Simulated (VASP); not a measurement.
# YAl7N8 (Cm) in VASP: further runs, part 2 of 2

VASP 6.6.1. Earlier steps stand in the parts before.

**3. Single point, PBEsol**

File INCAR:

```
SYSTEM = YAl7N8
  PREC = Accurate
  ENCUT = 600
  EDIFF = 1E-6
  ISMEAR = 0
  SIGMA = 0.02
  LREAL = .False.
  LASPH = .True.
  NELM = 120
  ALGO = Normal
  ISIF = 2
  LWAVE = .False.
  LCHARG = .False.
  GGA = PS
  NBANDS = 50
  GGA_COMPAT = .False.
```

File KPOINTS:

```
regular mesh
0
Gamma
  6 6 6
  0 0 0
```

File POSCAR:

```
YAl7N8
1.0
    3.1980000000      0.0000000000      5.0842500000
    3.1980000000      0.0000000000     -5.0842500000
   -3.1980000000      5.5390984826      0.0000000000
Y Al N
1 7 8
Direct
    0.1691380747      0.1712651729      0.3404032476
    0.1717317992      0.1744710030      0.8351970617
    0.6611303178      0.6659754508      0.3271057686
    0.6607260587      0.6634652625      0.8351970617
    0.0846506529      0.5803523091      0.1598723203
    0.5795200112      0.0752216674      0.1598723203
    0.0788423201      0.5942209260      0.6730632462
    0.5920195606      0.0774686269      0.6694881875
    0.3816882049      0.9547318960      0.3364201009
    0.8596929781      0.4712473654      0.3309403434
    0.3579418006      0.9822868659      0.8311332739
    0.8488464080      0.4731914733      0.8311332739
    0.2819671606      0.4088800511      0.1491814319
    0.2782552793      0.4245112704      0.7027665497
    0.7403013808      0.8672142712      0.1491814319
    0.7815479924      0.8874963880      0.6690443805
```

Potentials or basis: VASP PAW PBE potentials, release 64 (Y_sv, Al, N).

The run is started by

```bash
> cat potpaw_PBE.64/Y_sv/POTCAR potpaw_PBE.64/Al/POTCAR potpaw_PBE.64/N/POTCAR > POTCAR
> mpirun -np 1 vasp_std > vasp.out
```

OUTCAR:

```text
SYSTEM = YAl7N8
   PREC = Accurate
   ENCUT = 600
   EDIFF = 1E-6
   ISMEAR = 0
   LREAL = .False.
   LASPH = .True.
   NELM = 120
   ISIF = 2
   GGA = PS

 ion  position               nearest neighbor table
   1  0.169  0.171  0.340-  13 2.13  15 2.13  14 2.14   9 2.18   5 3.15   6 3.15   2 3.16   4 3.16
                             5 3.18   6 3.18   7 3.19   8 3.20   3 3.20   3 3.20   2 3.24   4 3.24
   2  0.172  0.174  0.835-  13 1.85  14 1.88  11 1.92  16 1.95   5 3.08   8 3.09   7 3.10   4 3.13
                             3 3.14   6 3.14   1 3.16   7 3.17   8 3.19   1 3.24   3 3.25   4 3.27
   3  0.661  0.666  0.327-  15 1.87  13 1.87  16 1.96  10 2.00   8 3.09   5 3.10   6 3.10   7 3.14
                             2 3.14   4 3.14   6 3.19   5 3.19   1 3.20   1 3.20   4 3.25   2 3.25
   4  0.661  0.663  0.835-  15 1.85  14 1.88  12 1.92  16 1.95   6 3.08   8 3.09   7 3.10   2 3.13
                             3 3.14   5 3.14   1 3.16   7 3.17   8 3.19   1 3.24   3 3.25   2 3.27
   5  0.085  0.580  0.160-  13 1.88   9 1.90  12 1.94  10 1.96   2 3.08   3 3.10   7 3.13   4 3.14
                             1 3.15   8 3.16   6 3.17   1 3.18   3 3.19   6 3.23   8 3.24   7 3.27
   6  0.580  0.075  0.160-  15 1.88   9 1.90  11 1.94  10 1.96   4 3.08   3 3.10   7 3.13   2 3.14
                             1 3.15   8 3.16   5 3.17   1 3.18   3 3.19   5 3.23   8 3.24   7 3.27
   7  0.079  0.594  0.673-  14 1.88  12 1.93  11 1.93  10 1.96   4 3.10   2 3.10   5 3.13   6 3.13
[... 1461 lines left out ...]

  FORCE on cell =-STRESS in cart. coord.  units (eV):
  Direction    XX          YY          ZZ          XY          YZ          ZX
  --------------------------------------------------------------------------------------
  -------------------------------------------------------------------------------------
  Total       -0.0136995      1.1923821      0.2353272      0.0000000     -0.7947637      0.0000000
  in kB       -0.1218543     10.6059989      2.0931878      0.0000000     -7.0692632      0.0000000
  external PRESSURE =       4.1924441 kB  Pullay stress =       0.0000000 kB

 VOLUME and BASIS-vectors are now :
 -----------------------------------------------------------------------------
  energy-cutoff  :      600.00
  volume of cell :      180.13
      direct lattice vectors                 reciprocal lattice vectors
     3.198000000  0.000000000  5.084250000     0.156347717  0.090267397  0.098342922
     3.198000000  0.000000000 -5.084250000     0.156347717  0.090267397 -0.098342922
    -3.198000000  5.539098483  0.000000000     0.000000000  0.180534793  0.000000000

 POSITION                                       TOTAL-FORCE (eV/Angst)
 -----------------------------------------------------------------------------------
      0.00000      1.88553     -0.01081         0.000000     -0.003373      0.005768
     -1.56380      4.62624     -0.01393        -0.009829     -0.005693      0.003632
      3.19800      1.81187     -0.02463        -0.000000      0.012065      0.007438
      1.56380      4.62624     -0.01393         0.009829     -0.005693      0.003632
      1.61541      0.88555     -2.52027        -0.007268      0.000200     -0.006596
      1.58259      0.88555      2.56398         0.007268      0.000200     -0.006596
[... 8 lines left out ...]
      4.66375      0.82633     -0.64526         0.012504      0.007484      0.005821
      3.19800      3.70590     -0.53867         0.000000      0.002946      0.004129
 -----------------------------------------------------------------------------------
    total drift:                                0.000019      0.000117      0.000205

  FREE ENERGIE OF THE ION-ELECTRON SYSTEM (eV)
  ---------------------------------------------------
  free  energy   TOTEN  =      -126.5002143249 eV

  energy  without entropy=     -126.5002143249  energy(sigma->0) =     -126.50021432
```

OSZICAR:

```text
N       E                     dE             d eps       ncg     rms          rms(c)
DAV:   1     0.368796121845E+03    0.36880E+03   -0.37190E+04  6800   0.149E+03
DAV:   2    -0.111274487670E+03   -0.48007E+03   -0.46191E+03  8854   0.314E+02
DAV:   3    -0.145077747250E+03   -0.33803E+02   -0.33589E+02  8936   0.855E+01
DAV:   4    -0.146116724489E+03   -0.10390E+01   -0.10369E+01 10672   0.125E+01
DAV:   5    -0.146127482878E+03   -0.10758E-01   -0.10757E-01  8656   0.129E+00    0.517E+01
DAV:   6    -0.126396041961E+03    0.19731E+02   -0.78031E+01  8008   0.373E+01    0.376E+01
DAV:   7    -0.126639178984E+03   -0.24314E+00   -0.58576E+00  9024   0.939E+00    0.229E+01
DAV:   8    -0.126596027050E+03    0.43152E-01   -0.14652E+00  7774   0.590E+00    0.379E+00
DAV:   9    -0.126494675416E+03    0.10135E+00   -0.41894E-01  8056   0.332E+00    0.753E-01
DAV:  10    -0.126502500183E+03   -0.78248E-02   -0.11365E-01  8318   0.147E+00    0.498E-01
DAV:  11    -0.126500170919E+03    0.23293E-02   -0.77783E-03  8928   0.487E-01    0.301E-01
DAV:  12    -0.126500227911E+03   -0.56992E-04   -0.36015E-03  8348   0.272E-01    0.843E-02
DAV:  13    -0.126500215236E+03    0.12675E-04   -0.22022E-04  9680   0.722E-02    0.488E-02
DAV:  14    -0.126500213819E+03    0.14170E-05   -0.42645E-05  8240   0.318E-02    0.174E-02
DAV:  15    -0.126500214325E+03   -0.50589E-06   -0.49468E-06  8200   0.114E-02
   1 F= -.12650021E+03 E0= -.12650021E+03  d E =-.100060E-17
```

Run time: 25 min. Hardware: 1 thread of Oxide Virtual Turin-like, shared host; peak memory 0.75 GiB.

Results:

```
Free energy            : -126.5002 eV
Pressure               : 0.4 GPa
Largest force          : 0.016 eV/Å
Band gap on the k mesh : 3.15 eV (least direct gap 3.32 eV)
```

Forces in eV/Å, atoms in the order of the input:
```
Y    0.000 -0.003  0.006
Al  -0.010 -0.006  0.004
Al   0.000  0.012  0.007
Al   0.010 -0.006  0.004
Al  -0.007  0.000 -0.007
Al   0.007  0.000 -0.007
Al   0.000 -0.004 -0.003
Al   0.000  0.001 -0.004
N    0.000 -0.001 -0.016
N    0.000  0.001 -0.005
N    0.000  0.000  0.001
N    0.000  0.000  0.001
N   -0.013  0.007  0.006
N    0.000 -0.014  0.005
N    0.013  0.007  0.006
N    0.000  0.003  0.004
```

Caveat: the PAW data sets were made with another functional, which shifts forces and pressure a little.
